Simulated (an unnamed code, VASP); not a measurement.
## InSe in VASP and in the unnamed code

Contents of INCAR:

```
  PREC = Accurate
  ENCUT = 520
  EDIFF = 1E-6
  ISMEAR = -1
  SIGMA = 0.05
  LREAL = False
  LASPH = True
  NELM = 100
  ALGO = Normal
  ISIF = 2
  LWAVE = False
  LCHARG = False
  GGA = PS
  NBANDS = 27
```

Contents of KPOINTS:

```
Automatic mesh
0
Gamma
  8 8 8
```

The input POSCAR:

```
InSe
1.0
    1.9865767768      1.1469506368      8.3833539979
   -1.9865767768      1.1469506368      8.3833539979
    0.0000000000     -2.2939012737      8.3833539979
In Se
2 2
Direct
    0.8886000000      0.8886000000      0.8886000000
    0.0000000000      0.0000000000      0.0000000000
    0.1719000000      0.1719000000      0.1719000000
    0.3835000000      0.3835000000      0.3835000000
```

input.yaml

```yaml
crystal:
  lattice:
    - [1.9865767768, 1.1469506368, 8.3833539979]
    - [-1.9865767768, 1.1469506368, 8.3833539979]
    - [0.0, -2.2939012737, 8.3833539979]
  atoms:
    - { symbol: In, position: [0.8886, 0.8886, 0.8886] }
    - { symbol: In, position: [0.0, 0.0, 0.0] }
    - { symbol: Se, position: [0.1719, 0.1719, 0.1719] }
    - { symbol: Se, position: [0.3835, 0.3835, 0.3835] }
kpoints:
  mp_grid: { grid: [8, 8, 8] }
scf:
  occupations: { method: fermi_dirac, width: 0.05 }
hamiltonian:
  xc: pbesol
  pseudopotentials: { kind: all_electron, lapw: { basis_error: 0.001 } }
output:
  forces: true
  stress: true
  eigenvalues: true
```

Change from the starting cell: volume scaled by 0.98.

Alike in both runs: task single point; functional PBEsol; k mesh 8 × 8 × 8; occupations fermi-dirac, width 0.05 eV; no spin polarisation.

```csv
,VASP,unnamed code
version,VASP 6.6.1,unnamed code
potentials or method,"VASP PAW PBE potentials, release 64 (In_d, Se), cutoff 520 eV","all-electron LAPW, scalar-relativistic"
```

```csv
,VASP,unnamed code,unnamed code less VASP
gap on the k mesh at the Fermi level (eV),0.38,0.40,+0.017
least direct gap on the mesh (eV),0.38,0.40,+0.017
pressure (GPa),1.3,1.3,-0.05
"traceless stress, the component that is largest in VASP (GPa)",-0.76,-0.75,+0.012
rms of the force components (eV/Å),0.193,0.182,-0.0114
```

VASP's potentials were made for PBE, not for PBEsol. Atom by atom the forces differ by 0.012 eV/Å (rms over components). The unnamed code ran all-electron here, and VASP with PAW potentials.

How long it took:

|  | VASP | unnamed code |
| --- | --- | --- |
| wall time | not given | 81 s |
| run on | 1 core | 2 threads |
| processor | Intel Xeon Platinum 8259CL (Skylake/Cascade Lake) | AMD EPYC 7R43 (Zen 3) |
| launch command | `mpirun -np 1 vasp_std > vasp.out` | `dft run input.yaml --threads 2 --pin off --max-ram 8192MiB --backend cpu --events-out ev --progress --plain --runs-dir out` |

Each run was timed once on a shared host, so it is rough. A run may also have computed things that aren't shown. The unnamed code was a development build. These times show the scale of the cost.
